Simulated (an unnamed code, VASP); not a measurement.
# AlH2 in VASP and in the unnamed code

```
Al H
1.0
     2.84015    0.00000    0.00000
    -1.42008    2.45965    0.00000
     0.00000    0.00000    4.75436
Al H
2 4
Direct
  0.66667 0.33333 0.75000
  0.33333 0.66667 0.25000
  0.33333 0.66667 0.61111
  0.66667 0.33333 0.38889
  0.66667 0.33333 0.11111
  0.33333 0.66667 0.88889
```

Alike in both runs: task relaxation of cell and atoms; functional PBE; k mesh 6 × 6 × 4; occupations gaussian, width 0.1 eV; no spin polarisation.

|  | VASP | unnamed code |
| --- | --- | --- |
| version | VASP 6.6.1 | unnamed code |
| potentials or method | VASP PAW PBE potentials, release 64 (Al, H_h), cutoff 1230 eV | scalar-relativistic, plane waves, PAW |
| valence electrons in the cell | 10 | 10 |

The unnamed code gave:

- gap on the k mesh at the Fermi level, each at its own relaxed structure (eV): none
- relaxed volume (Å³/atom): 9.41
- relaxed length of the cell vector where the two differ most in proportion (Å): 8.757

Question: Which values does VASP return?

Answer: gap on the k mesh at the Fermi level, each at its own relaxed structure (eV): none; relaxed volume (Å³/atom): 8.72; relaxed length of the cell vector where the two differ most in proportion (Å): 8.140.

A gap of «none» marks a metal or a gap that the smearing closes. One of these differences is far larger than is usual between the two programs; its cause wasn't traced.

The k mesh is coarse, so the values compare programs but aren't converged. Noted on VASP's run: the volume moved by over 15 %.

How long it took:

|  | VASP | unnamed code |
| --- | --- | --- |
| wall time | not given | 18 s |
| run on | 1 core | 2 threads |
| processor | AMD EPYC 7R43 (Zen 3) | Intel Xeon Platinum 8375C (Ice Lake) |
| launch command | `mpirun -np 1 vasp_std > vasp.out` | `dft run input.yaml --threads 2 --pin off --max-ram 5120MiB --backend cpu --events-out ev --progress --plain --runs-dir out` |

Each time is that of a single run on a shared host, so it is rough. The unnamed code's time covers its whole relaxation, of 28 steps. The unnamed code was a development build. These times show the scale of the cost.
